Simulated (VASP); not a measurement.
# MnO (Fm-3m) in VASP: single point with PBE+U

Aim: the single point of MnO with PBE+U.

All numbers are computed with VASP 6.6.1; they aren't measurements. Logs are shortened: lines on timing, memory, paths and dates and some standing lists are left out, and cuts for length are marked.

## 1. The cell of the first run

The structure is cubic, space group Fm-3m (No. 225). The conventional cell has a = 4.533 Å, b = 4.533 Å, c = 4.533 Å, α = 90.00°, β = 90.00°, γ = 90.00°. Within 3.0 Å of Mn (site symmetry m-3m) lie 6 O at 2.27 Å. Within 3.0 Å of O (site symmetry m-3m) lie 6 Mn at 2.27 Å.

## 2. Single point, PBE+U

INCAR reads:

```
ALGO = Normal ; EDIFF = 1E-6
ENCUT = 520 ; GGA = PE
ISIF = 2 ; ISMEAR = 0
LASPH = True ; LCHARG = False
LDAU = True ; LDAUJ = 0 0
LDAUL = 2 -1 ; LDAUPRINT = 1
LDAUTYPE = 2 ; LDAUU = 3.9 0
LMAXMIX = 4 ; LREAL = False
LWAVE = False ; NBANDS = 16
NELM = 150 ; PREC = Accurate
SIGMA = 0.05
```

KPOINTS reads:

```
k-points
0
Gamma
  12 12 12
```

POSCAR reads:

```
MnO
1.0
    0.0000000000      2.2664570858      2.2664570858
    2.2664570858      0.0000000000      2.2664570858
    2.2664570858      2.2664570858      0.0000000000
Mn O
1 1
Direct
    0.0000000000      0.0000000000      0.0000000000
    0.5000000000      0.5000000000      0.5000000000
```

Potentials or basis: VASP PAW PBE potentials, release 64 (Mn_pv, O).

Command:

```
cat potpaw_PBE.64/Mn_pv/POTCAR potpaw_PBE.64/O/POTCAR > POTCAR
mpirun -np 1 vasp_std > vasp.out
```

OUTCAR:

```text
EDIFF = 1E-6
   ENCUT = 520
   GGA = PE
   ISIF = 2
   ISMEAR = 0
   LASPH = True
   LREAL = False
   NELM = 150
   PREC = Accurate

 ion  position               nearest neighbor table
   1  0.000  0.000  0.000-   2 2.27   2 2.27   2 2.27   2 2.27   2 2.27   2 2.27
   2  0.500  0.500  0.500-   1 2.27   1 2.27   1 2.27   1 2.27   1 2.27   1 2.27

  LATTYP: Found a face centered cubic cell.
 ALAT       =     4.5329141716

  Lattice vectors:

 A1 = (   0.0000000000,   2.2664570858,   2.2664570858)
 A2 = (   2.2664570858,   0.0000000000,   2.2664570858)
 A3 = (   2.2664570858,   2.2664570858,   0.0000000000)

Analysis of symmetry for initial positions (statically):
[... 5 lines left out ...]
 face centered cubic supercell.

 Subroutine GETGRP returns: Found 48 space group operations
 (whereof 48 operations were pure point group operations)
 out of a pool of 48 trial point group operations.

The static configuration has the point symmetry O_h .

Analysis of symmetry for dynamics (positions and initial velocities):
[... 5 lines left out ...]
 face centered cubic supercell.

 Subroutine GETGRP returns: Found 48 space group operations
 (whereof 48 operations were pure point group operations)
 out of a pool of 48 trial point group operations.

The dynamic configuration has the point symmetry O_h .

 Subroutine INISYM returns: Found 48 space group operations
 (whereof 48 operations are pure point group operations),
 and found     1 'primitive' translations

----------------------------------------------------------------------------------------

                                     Primitive cell

  volume of cell :      23.2848

  direct lattice vectors                    reciprocal lattice vectors
     0.000000000  2.266457086  2.266457086    -0.220608633  0.220608633  0.220608633
     2.266457086  0.000000000  2.266457086     0.220608633 -0.220608633  0.220608633
     2.266457086  2.266457086  0.000000000     0.220608633  0.220608633 -0.220608633

  length of vectors
     3.205254349  3.205254349  3.205254349     0.382105361  0.382105361  0.382105361

  position of ions in fractional coordinates (direct lattice)
     0.000000000  0.000000000  0.000000000
     0.500000000  0.500000000  0.500000000

  ion indices of the primitive-cell ions
   primitive index   ion index
                 1           1
[... 115 lines left out ...]
atom =   1  type =  1  l = 2

 onsite density matrix

spin component  1

  0.7744  0.0000  0.0000  0.0000 -0.0000
  0.0000  0.7744  0.0000 -0.0000 -0.0000
  0.0000  0.0000  0.0971  0.0000  0.0000
  0.0000 -0.0000  0.0000  0.7744  0.0000
 -0.0000 -0.0000  0.0000  0.0000  0.0971

spin component  2

  0.7744  0.0000  0.0000  0.0000 -0.0000
  0.0000  0.7744  0.0000 -0.0000 -0.0000
  0.0000  0.0000  0.0971  0.0000  0.0000
  0.0000 -0.0000  0.0000  0.7744  0.0000
 -0.0000 -0.0000  0.0000  0.0000  0.0971

 occupancies and eigenvectors

  o =  0.0971  v =  0.0000  0.0000 -0.9986  0.0000 -0.0537  0.0000  0.0000  0.0000  0.0000  0.0000      0.0000  0.0000  0.0000  0.0000  0.0000  0.0000  0.0000  0.0000  0.0000  0.0000
  o =  0.0971  v =  0.0000  0.0000  0.0000  0.0000  0.0000  0.0000  0.0000 -0.9986  0.0000 -0.0537      0.0000  0.0000  0.0000  0.0000  0.0000  0.0000  0.0000  0.0000  0.0000  0.0000
  o =  0.0971  v =  0.0000  0.0000  0.0000  0.0000  0.0000  0.0000 -0.0000  0.0537 -0.0000 -0.9986      0.0000  0.0000  0.0000  0.0000  0.0000  0.0000  0.0000  0.0000  0.0000  0.0000
  o =  0.0971  v =  0.0000 -0.0000  0.0537 -0.0000 -0.9986  0.0000  0.0000  0.0000  0.0000  0.0000      0.0000  0.0000  0.0000  0.0000  0.0000  0.0000  0.0000  0.0000  0.0000  0.0000
  o =  0.7744  v =  0.0000 -0.8844 -0.0000  0.4667  0.0000  0.0000  0.0000  0.0000  0.0000  0.0000      0.0000  0.0000  0.0000  0.0000  0.0000  0.0000  0.0000  0.0000  0.0000  0.0000
  o =  0.7744  v =  0.0000  0.0000  0.0000  0.0000  0.0000  0.0000 -0.8844 -0.0000  0.4667  0.0000      0.0000  0.0000  0.0000  0.0000  0.0000  0.0000  0.0000  0.0000  0.0000  0.0000
  o =  0.7744  v =  0.0000 -0.4667 -0.0000 -0.8844  0.0000  0.0000  0.0000  0.0000  0.0000  0.0000      0.0000  0.0000  0.0000  0.0000  0.0000  0.0000  0.0000  0.0000  0.0000  0.0000
  o =  0.7744  v =  0.0000  0.0000  0.0000  0.0000  0.0000  0.0000 -0.4667 -0.0000 -0.8844  0.0000      0.0000  0.0000  0.0000  0.0000  0.0000  0.0000  0.0000  0.0000  0.0000  0.0000
  o =  0.7744  v =  1.0000  0.0000  0.0000  0.0000  0.0000  0.0000  0.0000  0.0000  0.0000  0.0000      0.0000  0.0000  0.0000  0.0000  0.0000  0.0000  0.0000  0.0000  0.0000  0.0000
  o =  0.7744  v =  0.0000  0.0000  0.0000  0.0000  0.0000  1.0000  0.0000  0.0000  0.0000  0.0000      0.0000  0.0000  0.0000  0.0000  0.0000  0.0000  0.0000  0.0000  0.0000  0.0000

 number of electron      18.9999996 magnetization

 Free energy of the ion-electron system (eV)
  ---------------------------------------------------
  ext. energy  EPLUGINS =         0.00000000
  ---------------------------------------------------
  free energy    TOTEN  =       -10.91407003 eV

  energy without entropy =      -10.89420588  energy(sigma->0) =      -10.90413796

 E-fermi :   5.3304     XC(G=0): -11.6410

 val. band max:        5.3295607819   @ k =   0.5000   0.3333   0.1667
 cond. band min:       5.3307103742   @ k =   0.5000   0.4167   0.0833
 fundamental gap:      0.0011495923
 Fermi energy:         5.3303770410

 k-point     1 :       0.0000    0.0000    0.0000
  band No.  band energies     occupation
      1     -41.8374      2.00000
      2     -41.8374      2.00000
      3     -41.8373      2.00000
      4     -13.1261      2.00000
      5       3.1207      2.00000
      6       3.1207      2.00000
[... 433 lines left out ...]
      3     -41.8463      2.00000
      4     -12.2866      2.00000
      5      -0.4566      2.00000
      6       1.3927      2.00000
[... 8 lines left out ...]
     15      17.1141      0.00000
     16      19.3715      0.00000

 [... further k-points ...]
[... 5 lines left out ...]
  --------------------------------------------------------------------------------------
  -------------------------------------------------------------------------------------
  Total       -4.4614943     -4.4614943     -4.4614943      0.0000000     -0.0000000     -0.0000000
  in kB     -306.9858986   -306.9858986   -306.9858986      0.0000000     -0.0000000     -0.0000000
  external PRESSURE =    -306.9858986 kB  Pullay stress =       0.0000000 kB

 VOLUME and BASIS-vectors are now :
 -----------------------------------------------------------------------------
  energy-cutoff  :      520.00
  volume of cell :       23.28
      direct lattice vectors                 reciprocal lattice vectors
     0.000000000  2.266457086  2.266457086    -0.220608633  0.220608633  0.220608633
     2.266457086  0.000000000  2.266457086     0.220608633 -0.220608633  0.220608633
     2.266457086  2.266457086  0.000000000     0.220608633  0.220608633 -0.220608633

 POSITION                                       TOTAL-FORCE (eV/Angst)
 -----------------------------------------------------------------------------------
      0.00000      0.00000      0.00000        -0.000000      0.000000     -0.000000
      2.26646      2.26646      2.26646         0.000000     -0.000000      0.000000
 -----------------------------------------------------------------------------------
    total drift:                                0.000000     -0.000000     -0.000000

  FREE ENERGIE OF THE ION-ELECTRON SYSTEM (eV)
  ---------------------------------------------------
  free  energy   TOTEN  =       -10.9140700334 eV

  energy  without entropy=      -10.8942058850  energy(sigma->0) =      -10.90413796
```

Run time: 25 s. Hardware: 1 thread of AMD EPYC 7R13 (Zen 3), shared host; peak memory 0.12 GiB.

Results:

```yaml
Free_energy: -10.9141 eV
Pressure: -30.7 GPa
```

Levels at points of the mesh, in eV from the Fermi level:
| k point | band 5 | band 6 | band 7 | band 8 | band 9 | band 10 | band 11 | band 12 | band 13 | band 14 |
| --- | --- | --- | --- | --- | --- | --- | --- | --- | --- | --- |
| (0.00, 0.00, 0.00) | -2.21 | -2.21 | -2.21 | -1.09 | -1.09 | -1.09 | 1.26 | 1.89 | 1.89 | 15.78 |
| (0.50, 0.00, 0.00) | -6.18 | -3.61 | -3.61 | -0.17 | -0.17 | 0.08 | 3.82 | 3.82 | 5.34 | 9.14 |
| (0.50, 0.50, 0.00) | -5.05 | -3.12 | -3.12 | -2.02 | 0.01 | 0.01 | 2.36 | 2.47 | 6.96 | 9.28 |

Eigenvalues of the final occupation matrices:
```csv
site,spin,trace,eigenvalues
site 1 d,1,2.52,0.10 0.10 0.77 0.77 0.77
site 1 d,2,2.52,0.10 0.10 0.77 0.77 0.77
```

Caveat: an odd number of electrons without spin polarisation forces a metal; a magnetic or distorted state may lie lower; the run has no spin polarisation; U without spin polarisation on a metal has little footing.
